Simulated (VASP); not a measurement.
# CuAu (R-3m) in VASP: settings compared, part 2 of 2

VASP 6.6.1. The steps go on from the part before.

**5. Single point, HSE06**

This run uses another cell than the first one, of 15.17 Å³/atom.

POSCAR

```
CuAu
1.0
    1.4562763578      0.8407815472      4.1296069453
   -1.4562763578      0.8407815472      4.1296069453
    0.0000000000     -1.6815630944      4.1296069453
Au Cu
1 1
Direct
    0.0000000000      0.0000000000      0.0000000000
    0.5000000000      0.5000000000      0.5000000000
```

INCAR.step1

```
SYSTEM = CuAu
  PREC = Accurate
  ENCUT = 480
  EDIFF = 1E-5
  ISMEAR = -1
  SIGMA = 0.05
  LREAL = .FALSE.
  LASPH = .TRUE.
  NELM = 120
  ALGO = Normal
  ISIF = 2
  LWAVE = .TRUE.
  LCHARG = .FALSE.
  GGA = PE
  NBANDS = 18
  GGA_COMPAT = .FALSE.
  KPAR = 8
```

INCAR.step2

```
SYSTEM = CuAu
  PREC = Accurate
  ENCUT = 480
  EDIFF = 1E-6
  ISMEAR = -1
  SIGMA = 0.05
  LREAL = .FALSE.
  LASPH = .TRUE.
  NELM = 120
  ALGO = Normal
  ISIF = 2
  LWAVE = .FALSE.
  LCHARG = .FALSE.
  GGA = PE
  LHFCALC = .TRUE.
  HFSCREEN = 0.2079
  PRECFOCK = Normal
  ISTART = 1
  NBANDS = 18
  GGA_COMPAT = .FALSE.
  KPAR = 8
```

KPOINTS

```
Automatic mesh
0
G
  6 6 6
  0 0 0
```

Potentials or basis: VASP PAW PBE potentials, release 64 (Au, Cu).

Command:

```sh
cat potpaw_PBE.64/Au/POTCAR potpaw_PBE.64/Cu/POTCAR > POTCAR
cp INCAR.step1 INCAR
mpirun -np 8 vasp_std > vasp.out
cp INCAR.step2 INCAR
mpirun -np 8 vasp_std > vasp.out
```

OUTCAR:

```text
SYSTEM = CuAu
   PREC = Accurate
   ENCUT = 480
   EDIFF = 1E-6
   ISMEAR = -1
   LREAL = .FALSE.
   LASPH = .TRUE.
   NELM = 120
   ISIF = 2
   GGA = PE
   LHFCALC = .TRUE.
   HFSCREEN = 0.2079
   PRECFOCK = Normal
   ISTART = 1

 ion  position               nearest neighbor table
   1  0.000  0.000  0.000-   2 2.66   2 2.66   2 2.66   2 2.66   2 2.66   2 2.66
   2  0.500  0.500  0.500-   1 2.66   1 2.66   1 2.66   1 2.66   1 2.66   1 2.66

  LATTYP: Found a trigonal (rhomboedric) cell.
 ALAT       =     4.4588460349
 COS(alpha) =     0.7866598280

  Lattice vectors:

 A1 = (   1.4562763578,   0.8407815472,   4.1296069453)
 A2 = (  -1.4562763578,   0.8407815472,   4.1296069453)
 A3 = (   0.0000000000,  -1.6815630944,   4.1296069453)

Analysis of symmetry for initial positions (statically):
=====================================================================
 Subroutine PRICEL returns:
 Original cell was already a primitive cell.

 Routine SETGRP: Setting up the symmetry group for a
 trigonal (rhombohedral) supercell.

 Subroutine GETGRP returns: Found 12 space group operations
 (whereof 12 operations were pure point group operations)
 out of a pool of 12 trial point group operations.

The static configuration has the point symmetry D_3d.

Analysis of symmetry for dynamics (positions and initial velocities):
=====================================================================
 Subroutine PRICEL returns:
 Original cell was already a primitive cell.

 Routine SETGRP: Setting up the symmetry group for a
 trigonal (rhombohedral) supercell.

 Subroutine GETGRP returns: Found 12 space group operations
 (whereof 12 operations were pure point group operations)
 out of a pool of 12 trial point group operations.

The dynamic configuration has the point symmetry D_3d.

 Subroutine INISYM returns: Found 12 space group operations
 (whereof 12 operations are pure point group operations),
 and found     1 'primitive' translations

----------------------------------------------------------------------------------------

                                     Primitive cell

  volume of cell :      30.3380

  direct lattice vectors                    reciprocal lattice vectors
     1.456276358  0.840781547  4.129606945     0.343341425  0.198228264  0.080717932
    -1.456276358  0.840781547  4.129606945    -0.343341425  0.198228264  0.080717932
     0.000000000 -1.681563094  4.129606945     0.000000000 -0.396456528  0.080717932

  length of vectors
     4.458846035  4.458846035  4.458846035     0.404590118  0.404590118  0.404590118

  position of ions in fractional coordinates (direct lattice)
     0.000000000  0.000000000  0.000000000
     0.500000000  0.500000000  0.500000000

  ion indices of the primitive-cell ions
   primitive index   ion index
                 1           1
                 2           2

----------------------------------------------------------------------------------------

 KPOINTS: Automatic mesh

[... 24 lines left out ...]
  0.000000  0.000000  0.000000      1.000000
  0.166667  0.000000  0.000000      6.000000
  0.333333  0.000000  0.000000      6.000000
  0.500000  0.000000  0.000000      3.000000
  0.166667  0.166667  0.000000      6.000000
  0.333333  0.166667  0.000000     12.000000
[... 16 lines left out ...]
  0.500000  0.500000  0.166667      6.000000
 -0.333333  0.500000  0.166667     12.000000
 [... further k-points ...]
   k-points           NKPTS =     32   k-points in BZ     NKDIM =    216   number of bands    NBANDS=     18
   number of dos      NEDOS =    301   number of ions     NIONS =      2
   total plane-waves  NPLWV =  32768
   dimension x,y,z NGX =    32 NGY =   32 NGZ =   32
   dimension x,y,z NGXF=    64 NGYF=   64 NGZF=   64
   ions per type =               1   1
   NGX,Y,Z   is equivalent  to a cutoff of  11.93, 11.93, 11.93 a.u.
   NGXF,Y,Z  is equivalent  to a cutoff of  23.86, 23.86, 23.86 a.u.
 SYSTEM =  CuAu
   PREC   = accura    normal or accurate (medium, high low for compatibility)
   ISTART =      1    job   : 0-new  1-cont  2-samecut
   ICHARG =      0    charge: 1-file 2-atom 10-const
   ISPIN  =      1    spin polarized calculation?
   LNONCOLLINEAR =      F non collinear calculations
   LSORBIT =      F    spin-orbit coupling
   LASPH  =      T    aspherical Exc in radial PAW
   ENCUT  =  480.0 eV  35.28 Ry    5.94 a.u.   7.97  7.97  7.97*2*pi/ulx,y,z
   NELM   =    120;   NELMIN=  2; NELMDL=  0     # of ELM steps
   EDIFF  = 0.1E-05   stopping-criterion for ELM
   LREAL  =      F    real-space projection
   EDIFFG = 0.1E-04   stopping-criterion for IOM
   NSW    =      0    number of steps for IOM
   IBRION =     -1    ionic relax: 0-MD 1-quasi-New 2-CG
   NFREE  =      0    steps in history (QN), initial steepest desc. (CG)
   ISIF   =      2    stress and relaxation
   ISYM   =      3    0-nonsym 1-usesym 2-fastsym
   POTIM  = 0.5000    time-step for ionic-motion
   TEBEG  =    0.0;   TEEND  =   0.0 temperature during run
   PSTRESS=    0.0 pullay stress
   NELECT =      22.0000    total number of electrons
   NUPDOWN=      -1.0000    fix difference up-down
   EMIN   =  10.00;   EMAX   =-10.00  energy-range for DOS
   EFERMI =   0.00;   METHOD = LEGACY
   ISMEAR =    -1;   SIGMA  =   0.05  broadening in eV -4-tet -1-fermi 0-gaus
   EFERMI_NEDOS =   21; number of points for ismear=-14 and -15
   IALGO  =     38    algorithm
   IMIX   =      1    mixing-type and parameters
     AMIX     =   0.40;   BMIX     =  1.00
     AMIX_MAG =   1.60;   BMIX_MAG =  1.00
  volume/ion in A,a.u.               =      15.17       102.37
  Fermi-wavevector in a.u.,A,eV,Ry     =   1.470799  2.779408 29.432811  2.163251
  Thomas-Fermi vector in A             =   2.586012
   LORBIT       =      0    0 simple, 1 ext, 2 COOP (PROOUT), +10 PAW based schemes
   GGA     = PE    functional components
   LHFCALC =     T    Hartree Fock is set to
   PRECFOCK=normal    Normal, Fast or Accurate (Low or Medium for compatibility)
   ENCUT4O =  -1.0   cutoff for four orbital integrals eV
   NKREDX  =     1    reduce k-point grid by
   NKREDY  =     1    reduce k-point grid by
   NKREDZ  =     1    reduce k-point grid by
   AEXX    =    0.2500 exact exchange contribution
   HFSCREEN=    0.2079 screening length (either q_TF or 0.3 A-1)
   HFSCREENC=   0.2079 screening length for correlation (either q_TF or 0.3 A-1)
   ENCUTFOCK=  -1.0 apply spherical cutoff to Coloumb kernel
   IVDW    =     0    specifies the selected vdW correction
   LEPSILON=     F    determine dielectric tensor
   LRPA    =     F    only Hartree local field effects (RPA)
 non-spin polarized calculation
  energy-cutoff  :      480.00
  volume of cell :       30.34
 maximum number of plane-waves:       740
  NGX = 24; NGY = 24; NGZ = 24

 number of electron      21.9999993 magnetization

 Free energy of the ion-electron system (eV)
  ---------------------------------------------------
  ext. energy  EPLUGINS =         0.00000000
  ---------------------------------------------------
  free energy    TOTEN  =        -7.04562813 eV

  energy without entropy =       -7.04100791  energy(sigma->0) =       -7.04331802

 E-fermi :   7.6776     XC(G=0): -10.1001

 val. band max:        7.6060035592   @ k =   0.5000   0.0000   0.0000
 cond. band min:       7.7629268198   @ k =  -0.3333   0.3333   0.1667
 fundamental gap:      0.1569232605
 Fermi energy:         7.6776449598

 k-point     1 :       0.0000    0.0000    0.0000
  band No.  band energies     occupation
      1      -2.5203      2.00000
      2       0.3428      2.00000
      3       1.9471      2.00000
      4       1.9471      2.00000
      5       2.7805      2.00000
      6       2.7805      2.00000
[... 481 lines left out ...]
      5       3.0129      2.00000
      6       4.0534      2.00000
[... 10 lines left out ...]
     17      23.3636      0.00000
     18      26.3007      0.00000

 [... further k-points ...]

------------------------ aborting loop because EDIFF is reached ----------------------------------------

  FORCE on cell =-STRESS in cart. coord.  units (eV):
  Direction    XX          YY          ZZ          XY          YZ          ZX
  --------------------------------------------------------------------------------------
  -------------------------------------------------------------------------------------
  Total       -0.0380014     -0.0380014      0.0127614      0.0000000      0.0000000      0.0000000
  in kB       -2.0068863     -2.0068863      0.6739395      0.0000000      0.0000000      0.0000000
  external PRESSURE =      -1.1132777 kB  Pullay stress =       0.0000000 kB

 VOLUME and BASIS-vectors are now :
 -----------------------------------------------------------------------------
  energy-cutoff  :      480.00
  volume of cell :       30.34
      direct lattice vectors                 reciprocal lattice vectors
     1.456276358  0.840781547  4.129606945     0.343341425  0.198228264  0.080717932
    -1.456276358  0.840781547  4.129606945    -0.343341425  0.198228264  0.080717932
     0.000000000 -1.681563094  4.129606945     0.000000000 -0.396456528  0.080717932

 POSITION                                       TOTAL-FORCE (eV/Angst)
 -----------------------------------------------------------------------------------
      0.00000      0.00000      0.00000         0.000000     -0.000000      0.000000
      0.00000      0.00000      6.19441        -0.000000      0.000000     -0.000000
 -----------------------------------------------------------------------------------
    total drift:                                0.000003     -0.000005      0.000001

  FREE ENERGIE OF THE ION-ELECTRON SYSTEM (eV)
  ---------------------------------------------------
  free  energy   TOTEN  =        -7.0456281258 eV

  energy  without entropy=       -7.0410079133  energy(sigma->0) =       -7.04331802
```

Wall time 31 min (8 MPI ranks of AMD EPYC 7R43 (Zen 3), shared host); peak memory 0.27 GiB.

What came out:

```
Free energy            : -7.0456 eV
Pressure               : -0.1 GPa
Band gap on the k mesh : zero (bands 11 and 12 overlap by 5.67 eV)
```

Caveat: the k points lie up to 0.42 Å⁻¹ apart, too coarse for converged energies and pressures of a metal; the PAW data sets were made with another functional, which shifts forces and pressure a little; spin-orbit coupling is left out, which moves the levels of the heavy elements.

**6. Overview**

| task | level | cell | k mesh | cutoff (eV) | second try | grid for exact exchange (PRECFOCK) | share of exact exchange | screening parameter | gap on the mesh (eV) | pressure (GPa) | relaxed volume (Å³/atom) |
| --- | --- | --- | --- | --- | --- | --- | --- | --- | --- | --- | --- |
| relaxation of cell and atoms | revPBE | relaxed from a = 4.571 Å, angles 36.8°, 2 atoms | 11 × 11 × 11 | 600 | - | - | - | - | none | 0.0 | 15.64 |
| relaxation of cell and atoms | BLYP | relaxed from a = 4.571 Å, angles 36.8°, 2 atoms | 11 × 11 × 11 | 600 | - | - | - | - | none | 0.0 | 16.64 |
| relaxation of cell and atoms | r2SCAN | relaxed from a = 4.571 Å, angles 36.8°, 2 atoms | 11 × 11 × 11 | 650 | timeout | - | - | - | none | 0.0 | 14.85 |
| single point | HSE06 | a = 4.459 Å, angles 38.1°, 2 atoms | 6 × 6 × 6 | 480 | timeout | Normal | 0.25 | 0.2079 1/Å | none | -0.1 | - |

Alike in all rows: potentials or basis VASP PAW PBE potentials, release 64 (Au, Cu); no spin polarisation; smearing fermi-dirac 0.05 eV.

Caveats: some runs use coarse meshes; the PAW data sets were made with another functional, which shifts forces and pressure a little; spin-orbit coupling is left out, which moves the levels of the heavy elements.

Absolute energies hang on the potentials; compare differences alone.

The gap in the log of VASP goes by the Fermi energy; the results here count the filled bands.